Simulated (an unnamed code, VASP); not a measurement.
## HfWS4: VASP beside the unnamed code

The input INCAR:

```
PREC = Accurate ; ENCUT = 600
EDIFF = 1E-7 ; ISMEAR = 0
SIGMA = 0.1 ; LREAL = False
LASPH = True ; NELM = 60
ALGO = Normal ; ISIF = 3
LWAVE = False ; LCHARG = False
GGA = PE ; IBRION = 2
NSW = 90 ; EDIFFG = -0.04
```

File KPOINTS:

```
Automatic mesh
0
Gamma
  3 3 6
```

File POSCAR:

```
HfWS4
1.0
    6.3383173179      0.0000000000      0.0000000000
   -3.1691586590      5.4891438146      0.0000000000
    0.0000000000      0.0000000000      3.2345120158
Hf W S
1 1 4
Direct
    0.6666666667      0.3333333333      0.0000000000
    0.0000000000      0.0000000000      0.0000000000
    0.3333333333      0.6666666667      0.0000000000
    0.6793840433      0.8396920216      0.5000000000
    0.1603079784      0.8396920216      0.5000000000
    0.1603079784      0.3206159567      0.5000000000
```

Input for the unnamed code:

```yaml
crystal:
  lattice:
    - [6.3383173179, 0.0, 0.0]
    - [-3.169158659, 5.4891438146, 0.0]
    - [0.0, 0.0, 3.2345120158]
  atoms:
    - { symbol: Hf, position: [0.6666666667, 0.3333333333, 0.0] }
    - { symbol: W, position: [0.0, 0.0, 0.0] }
    - { symbol: S, position: [0.3333333333, 0.6666666667, 0.0] }
    - { symbol: S, position: [0.6793840433, 0.8396920216, 0.5] }
    - { symbol: S, position: [0.1603079784, 0.8396920216, 0.5] }
    - { symbol: S, position: [0.1603079784, 0.3206159567, 0.5] }
basis:
  ecutwfc: 420
kpoints:
  mp_grid: { grid: [3, 3, 6] }
hamiltonian:
  xc: pbe
scf:
  occupations: { method: gaussian, width: 0.1 }
  lower_state_search: "off"
output:
  forces: true
  stress: true
  eigenvalues: true
relax:
  adjacent_minimum: "off"
  f_tol: 0.04
  max_steps: 70
  cell: { stress_tol: 0.4 }
```

Change from the starting cell: species swapped into the PrCu4Pd type (P-6m2, No. 187).

Alike in both runs: task relaxation of cell and atoms; functional PBE; k mesh 3 × 3 × 6; occupations gaussian, width 0.1 eV; no spin polarisation.

|  | VASP | unnamed code |
| --- | --- | --- |
| version | VASP 6.6.1 | unnamed code |
| potentials or method | VASP PAW PBE potentials, release 64 (Hf_pv, W_sv, S) | scalar-relativistic, plane waves, PAW |
| plane-wave cutoff (eV) | 600 | 420 |
| valence electrons in the cell | 48 | 64 |

|  | VASP | unnamed code | unnamed code less VASP |
| --- | --- | --- | --- |
| gap on the k mesh at the Fermi level, each at its own relaxed structure (eV) | none | none | - |
| relaxed volume (Å³/atom) | 18.67 | 18.72 | +0.046 |
| relaxed length of the cell vector where the two differ most in proportion (Å) | 6.332 | 6.339 | +0.0064 |

A gap of «none» marks a metal or a gap that the smearing closes. VASP's potentials hold 48 valence electrons a cell and the unnamed code's 64, so a difference there can come from the potentials and not from the codes.

The k mesh is coarse, so the values compare programs but aren't converged. Spin-orbit coupling is off throughout.

How long it took:

|  | VASP | unnamed code |
| --- | --- | --- |
| wall time | not given | 56 s |
| run on | 1 core | 1 thread |
| processor | Intel Xeon Platinum 8375C (Ice Lake) | Intel Xeon at 2.5 GHz (Skylake/Cascade Lake) |
| launch command | `mpirun -np 1 vasp_std > vasp.out` | `dft run input.yaml --threads 1 --pin off --max-ram 2560MiB --backend cpu --events-out ev --progress --plain --runs-dir out` |

Each run was timed once on a host shared with other jobs, which can slow it. The unnamed code's time covers its whole relaxation, of 3 steps. The unnamed code was a development build. These times show the scale of the cost.
